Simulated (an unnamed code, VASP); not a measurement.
CuAu: VASP beside the unnamed code

```xyz
2
Lattice="2.8980 0.0000 0.0000 0.0000 2.8980 0.0000 0.0000 0.0000 3.6700" Properties=species:S:1:pos:R:3 pbc="T T T"
Cu    1.4490    1.4490    1.8350
Au    0.0000    0.0000    0.0000
```

Change from the starting cell: strain +0.0350 x Voigt [1, 1, 0, 0, 0, 0], atoms carried along.

Alike in both runs: task single point; functional PBEsol; k mesh 18 × 18 × 14; occupations gaussian, width 0.15 eV; no spin polarisation.

```csv
,VASP,unnamed code
version,VASP 6.6.1,unnamed code
potentials or method,"VASP PAW PBE potentials, release 64 (Cu, Au)","scalar-relativistic, plane waves, PAW"
plane-wave cutoff (eV),520,420
valence electrons in the cell,22,38
```

|  | VASP | unnamed code | unnamed code less VASP |
| --- | --- | --- | --- |
| gap on the k mesh at the Fermi level (eV) | none | none | - |
| pressure (GPa) | -11.2 | -11.1 | +0.09 |
| traceless stress, the component that is largest in VASP (GPa) | 0.30 | 0.26 | -0.039 |

VASP's potentials were made for PBE, not for PBEsol. A gap of «none» marks a metal or a gap that the smearing closes. VASP's potentials hold 22 valence electrons a cell and the unnamed code's 38, so a difference there can come from the potentials and not from the codes.

Spin-orbit coupling is off throughout.

Cost of the runs:

|  | VASP | unnamed code |
| --- | --- | --- |
| wall time | not given | 16 s |
| run on | 1 core | 1 thread |
| processor | AMD EPYC 9R14 (Zen 4) | Arm Neoverse V2 |
| launch command | `mpirun -np 1 vasp_std > vasp.out` | `dft run input.yaml --threads 1 --pin off --max-ram 2560MiB --backend cpu --events-out ev --progress --plain --runs-dir out` |

Each run was timed once on a host shared with other jobs, which can slow it. A time includes anything else that the run computed. The unnamed code was a development build. These times show the scale of the cost.
